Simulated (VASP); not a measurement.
GaCo, 2 atoms in the cell. The structure is cubic, space group Pm-3m (No. 221). Conventional cell: a = 2.883 Å, b = 2.883 Å, c = 2.883 Å, α = 90.00°, β = 90.00°, γ = 90.00°. Within 3.3 Å of Ga (site symmetry m-3m) lie 8 Co at 2.50 Å and 6 Ga at 2.88 Å. Co (site symmetry m-3m) has 8 Ga at 2.50 Å and 6 Co at 2.88 Å within 3.3 Å. 

| Item | Value |
| --- | --- |
| Program | VASP 6.6.1 |
| Task | relaxation of cell and atoms |
| Functional | LDA |
| Potentials or basis | VASP PAW LDA potentials, release 64 (Ga_d, Co) |
| Cutoff | 600 eV |
| k mesh | 8 × 8 × 8 |
| Occupations | gaussian, width 0.1 eV |
| Spin | no spin polarisation |
| Dipole correction | no |
| Further INCAR settings | ALGO = Normal; EDIFF = 1e-07; IBRION = 2; EDIFFG = -0.05; NSW = 100; ISIF = 3 |

Potentials or basis: VASP PAW LDA potentials, release 64 (Ga_d, Co).

Run with:

```bash
$ cat potpaw_LDA.64/Ga_d/POTCAR potpaw_LDA.64/Co/POTCAR > POTCAR
$ mpirun -np 1 vasp_std > vasp.out
```

Hardware: 1 thread of Intel(R) Xeon(R) Processor (Emerald Rapids) (shared host).

Q: Estimate the wall time of this run.

A: It took 28 s on 1 thread of Intel(R) Xeon(R) Processor (Emerald Rapids), with other jobs on the host, peak memory 0.14 GiB. Counts: scf iterations 31, k points 35, ion steps 3.
